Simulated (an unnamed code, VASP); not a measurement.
# One calculation of MgI2, two programs

```
I Mg
1.0
     4.14000    0.00000    0.00000
    -2.07000    3.58535    0.00000
     0.00000    0.00000    6.88000
I Mg
2 1
Direct
  0.66667 0.33333 0.75000
  0.33333 0.66667 0.25000
  0.00000 0.00000 0.00000
```

Alike in both runs: task relaxation of cell and atoms; functional revPBE; k mesh 8 × 8 × 4; occupations fermi-dirac, width 0.05 eV; no spin polarisation.

|  | VASP | unnamed code |
| --- | --- | --- |
| version | VASP 6.6.1 | unnamed code |
| potentials or method | VASP PAW PBE potentials, release 64 (I, Mg) | unnamed-code PAW |
| plane-wave cutoff (eV) | 600 | 420 |
| valence electrons in the cell | 16 | 44 |

|  | VASP | unnamed code | unnamed code less VASP |
| --- | --- | --- | --- |
| gap on the k mesh at the Fermi level, each at its own relaxed structure (eV) | 3.73 | 3.75 | +0.024 |
| relaxed volume (Å³/atom) | 47.94 | 49.38 | +1.445 |
| relaxed cell length with the largest relative difference (Å) | 9.149 | 9.393 | +0.2438 |

VASP's potentials were made for PBE, not for revPBE. VASP's potentials hold 16 valence electrons a cell and the unnamed code's 44, so a difference there can come from the potentials and not from the codes.

Spin-orbit coupling is off throughout. Noted on VASP's run: the volume moved by over 15 %. Noted on the unnamed code's run: the volume moved by over 15 %; the plane-wave basis is chosen anew once the cell has moved, so the energies of steps on either side of that aren't comparable.

Time and hardware:

- unnamed code: 61 s of wall time on 2 threads of an Arm Neoverse V2, started by `dft run input.yaml --threads 2 --pin off --max-ram 5632MiB --backend cpu --events-out ev --progress --plain --runs-dir out`.

Each time is that of a single run on a shared host, so it is rough. The unnamed code's time covers its whole relaxation, of 19 steps. The unnamed code was a development build. These times show the scale of the cost.
